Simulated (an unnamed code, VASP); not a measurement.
RbMgSbO3: VASP beside the unnamed code

INCAR

```
  PREC = Accurate
  ENCUT = 840
  EDIFF = 1E-6
  ISMEAR = -1
  SIGMA = 0.05
  LREAL = F
  LASPH = T
  NELM = 120
  ALGO = Normal
  ISIF = 2
  LWAVE = F
  LCHARG = F
  GGA = PE
  NBANDS = 35
  GGA_COMPAT = F
```

The input KPOINTS:

```
Automatic mesh
0
Gamma
  6 6 6
```

Contents of POSCAR:

```
RbMgSbO3
1.0
    3.1638236813      1.8266344541      3.7945591935
   -3.1638236813      1.8266344541      3.7945591935
    0.0000000000     -3.6532689081      3.7945591935
Sb Rb Mg O
1 1 1 3
Direct
    0.5701276200      0.5701276200      0.5701276200
    0.8952780900      0.8952780900      0.8952780900
    0.3185392300      0.3185392300      0.3185392300
    0.4946454750      0.9672602300      0.4946454750
    0.9672602300      0.4946454750      0.4946454750
    0.4946454750      0.4946454750      0.9672602300
```

The input input.yaml:

```yaml
crystal:
  lattice:
    - [3.1638236813, 1.8266344541, 3.7945591935]
    - [-3.1638236813, 1.8266344541, 3.7945591935]
    - [0.0, -3.6532689081, 3.7945591935]
  atoms:
    - { symbol: Sb, position: [0.57012762, 0.57012762, 0.57012762] }
    - { symbol: Rb, position: [0.89527809, 0.89527809, 0.89527809] }
    - { symbol: Mg, position: [0.31853923, 0.31853923, 0.31853923] }
    - { symbol: O, position: [0.494645475, 0.96726023, 0.494645475] }
    - { symbol: O, position: [0.96726023, 0.494645475, 0.494645475] }
    - { symbol: O, position: [0.494645475, 0.494645475, 0.96726023] }
hamiltonian:
  xc: pbe
  pseudopotentials: { kind: paw }
kpoints:
  mp_grid: { grid: [6, 6, 6] }
scf:
  occupations: { method: fermi_dirac, width: 0.05 }
output:
  forces: true
  stress: true
  eigenvalues: true
```

Alike in both runs: task single point; functional PBE; k mesh 6 × 6 × 6; occupations fermi-dirac, width 0.05 eV; no spin polarisation.

|  | VASP | unnamed code |
| --- | --- | --- |
| version | VASP 6.6.1 | unnamed code |
| potentials or method | VASP PAW PBE potentials, release 64 (Sb_d_GW, Rb_sv, Mg_sv, O) | unnamed-code PAW |
| plane-wave cutoff (eV) | 840 | 420 |
| valence electrons in the cell | 52 | 52 |

```tsv
	VASP	unnamed code	unnamed code less VASP
gap on the k mesh at the Fermi level (eV)	2.84	2.84	-0.002
least direct gap on the mesh (eV)	2.86	2.86	+0.004
pressure (GPa)	-0.4	-0.5	-0.11
traceless stress, the component that is largest in VASP (GPa)	1.80	1.91	+0.104
rms of the force components (eV/Å)	0.120	0.140	+0.0195
```

Atom by atom the forces differ by 0.020 eV/Å (rms over components). With one functional, cell and mesh, what is left measures potentials, basis and numerics.

Neither program's run includes spin-orbit coupling.

Run times:

|  | VASP | unnamed code |
| --- | --- | --- |
| wall time | not given | 7.4 s |
| run on | 1 core | 2 threads |
| processor | Intel Xeon Platinum 8259CL (Skylake/Cascade Lake) | Arm Neoverse V1 |
| launch command | `mpirun -np 1 vasp_std > vasp.out` | `dft run input.yaml --threads 2 --pin off --max-ram 5120MiB --backend cpu --events-out ev --progress --plain --runs-dir out` |

Each run was timed once on a shared host, so it is rough. A run may also have computed things that aren't shown. The unnamed code was a development build.
